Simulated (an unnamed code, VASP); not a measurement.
## SiO2 in VASP and in the unnamed code

```
CELL_PARAMETERS angstrom
-2.49087 2.49087 3.66771
2.49087 -2.49087 3.66771
2.49087 2.49087 -3.66771
ATOMIC_POSITIONS crystal
Si 0.00000 0.00000 0.00000
Si 0.75000 0.25000 0.50000
O 0.37500 0.22143 0.34643
O 0.97143 0.62500 0.84643
O 0.77857 0.12500 0.15357
O 0.87500 0.02857 0.65357
```

Alike in both runs: functional PBEsol; k mesh 6 × 6 × 6; occupations gaussian, width 0.02 eV; no spin polarisation.

The unnamed code relaxed the structure, and its values are those at the end. VASP's run is a single point on that final structure, the one shown.

```csv
,VASP,unnamed code
version,VASP 6.6.1,unnamed code
potentials or method,"VASP PAW PBE potentials, release 64 (Si, O)","scalar-relativistic, plane waves, PAW"
plane-wave cutoff (eV),520,420
valence electrons in the cell,32,32
```

VASP gave:

* gap on the k mesh at the Fermi level (eV): 5.82
* least direct gap on the mesh (eV): 5.82
* pressure (GPa): 0.5
* rms of the force components (eV/Å): 0.011

Task: Which values does the unnamed code return?

Result: gap on the k mesh at the Fermi level (eV): 5.82; least direct gap on the mesh (eV): 5.82; pressure (GPa): 0.0; rms of the force components (eV/Å): 0.000.

VASP's potentials were made for PBE, not for PBEsol.

Cost of the runs:

|  | VASP | unnamed code |
| --- | --- | --- |
| wall time | not given | 6.7 s |
| run on | 1 core | 8 threads |
| processor | Intel Xeon Platinum 8488C (Sapphire Rapids) | Arm Neoverse V2 |
| launch command | `mpirun -np 1 vasp_std > vasp.out` | `dft run input.yaml --threads 8 --pin off --max-ram 16384MiB --backend cpu --events-out ev --progress --plain --runs-dir out` |

Each run was timed once on a shared host, so it is rough. The unnamed code's time covers its whole relaxation, of 8 steps. The unnamed code was a development build. These times show the scale of the cost.
